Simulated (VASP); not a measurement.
A run of VASP 6.6.1:

The input INCAR:

```
PREC = Accurate
ENCUT = 600
EDIFF = 1E-6
ISMEAR = 0
SIGMA = 0.1
LREAL = False
LASPH = True
NELM = 120
ALGO = Normal
ISIF = 2
LWAVE = False
LCHARG = False
GGA = PE
NBANDS = 44
GGA_COMPAT = False
```

Contents of KPOINTS:

```
regular mesh
0
Gamma
  4 4 4
```

File POSCAR:

```
SiO2
1.0
    4.9570000000      0.0000000000      0.0000000000
    0.0000000000      4.9570000000      0.0000000000
    0.0000000000      0.0000000000      6.8903000000
Si O
4 8
Direct
    0.3047000000      0.3047000000      0.0000000000
    0.1953000000      0.8047000000      0.2500000000
    0.6953000000      0.6953000000      0.5000000000
    0.8047000000      0.1953000000      0.7500000000
    0.2381000000      0.1109000000      0.1826000000
    0.3891000000      0.7381000000      0.4326000000
    0.7619000000      0.8891000000      0.6826000000
    0.6109000000      0.2619000000      0.9326000000
    0.7381000000      0.3891000000      0.5674000000
    0.8891000000      0.7619000000      0.3174000000
    0.2619000000      0.6109000000      0.0674000000
    0.1109000000      0.2381000000      0.8174000000
```

Potentials or basis: VASP PAW PBE potentials, release 64 (Si, O).

Run with:

```bash
$ cat potpaw_PBE.64/Si/POTCAR potpaw_PBE.64/O/POTCAR > POTCAR
$ mpirun -np 1 vasp_std > vasp.out
```

Hardware: 1 thread of Oxide Virtual Turin-like Processor, on a shared host.

**Question.** Estimate the wall time of this run.

**Answer.** Run time: 3.2 min on 1 thread of Oxide Virtual Turin-like Processor, with other jobs on the host, peak memory 0.3 GiB. Counts: scf iterations 14, k points 18.
